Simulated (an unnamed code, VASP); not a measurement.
# Ga2B in VASP and in the unnamed code

File INCAR:

```
SYSTEM = Ga2B
PREC = Accurate
ENCUT = 600
EDIFF = 1E-6
ISMEAR = 0
SIGMA = 0.1
LREAL = .FALSE.
LASPH = .TRUE.
NELM = 80
ALGO = Fast
ISIF = 3
LWAVE = .FALSE.
LCHARG = .FALSE.
GGA = PE
IBRION = 2
NSW = 100
EDIFFG = -0.01
```

The input KPOINTS:

```
regular mesh
0
G
  12 12 12
  0 0 0
```

The input POSCAR:

```
Ga2B
1.0
   -3.5993753839      3.5993753839      1.7100125848
    3.5993753839     -3.5993753839      1.7100125848
    3.5993753839      3.5993753839     -1.7100125848
Ga B
4 2
Direct
    0.3750000000      0.6250000000      0.7500000000
    0.3750000000      0.1250000000      0.7500000000
    0.3750000000      0.6250000000      0.2500000000
    0.8750000000      0.6250000000      0.2500000000
    0.0000000000      0.0000000000      0.0000000000
    0.7500000000      0.2500000000      0.5000000000
```

Input for the unnamed code:

```yaml
crystal:
  lattice:
    - [-3.5993753839, 3.5993753839, 1.7100125848]
    - [3.5993753839, -3.5993753839, 1.7100125848]
    - [3.5993753839, 3.5993753839, -1.7100125848]
  atoms:
    - { symbol: Ga, position: [0.375, 0.625, 0.75] }
    - { symbol: Ga, position: [0.375, 0.125, 0.75] }
    - { symbol: Ga, position: [0.375, 0.625, 0.25] }
    - { symbol: Ga, position: [0.875, 0.625, 0.25] }
    - { symbol: B, position: [0.0, 0.0, 0.0] }
    - { symbol: B, position: [0.75, 0.25, 0.5] }
basis:
  ecutwfc: 420
kpoints:
  mp_grid: { grid: [12, 12, 12] }
hamiltonian:
  xc: pbe
scf:
  occupations: { method: gaussian, width: 0.1 }
output:
  forces: true
  stress: true
  eigenvalues: true
relax:
  adjacent_minimum: "off"
  f_tol: 0.01
  max_steps: 80
  cell: { stress_tol: 0.05 }
```

Alike in both runs: task relaxation of cell and atoms; functional PBE; k mesh 12 × 12 × 12; occupations gaussian, width 0.1 eV; no spin polarisation.

```csv
,VASP,unnamed code
version,VASP 6.6.1,unnamed code
potentials or method,"VASP PAW PBE potentials, release 64 (Ga_d, B)","scalar-relativistic, plane waves, PAW"
plane-wave cutoff (eV),600,420
valence electrons in the cell,58,58
```

|  | VASP | unnamed code | unnamed code less VASP |
| --- | --- | --- | --- |
| gap on the k mesh at the Fermi level, each at its own relaxed structure (eV) | none | none | - |
| relaxed volume (Å³/atom) | 14.77 | 14.77 | -0.004 |
| relaxed length of the cell vector where the two differ most in proportion (Å) | 5.370 | 5.368 | -0.0014 |

A gap of «none» marks a metal or a gap that the smearing closes.

Noted on VASP's run: the relaxation stopped at its first step, so nothing moved.

Run times:

- unnamed code: 90 s of wall time on 1 thread of an Intel Xeon at 2.7 GHz, started by `dft run input.yaml --threads 1 --pin off --max-ram 2560MiB --backend cpu --events-out ev --progress --plain --runs-dir out`.

Each time is that of a single run on a host shared with other jobs, which can slow it. The unnamed code's time covers its whole relaxation, of 3 steps. The unnamed code was a development build.
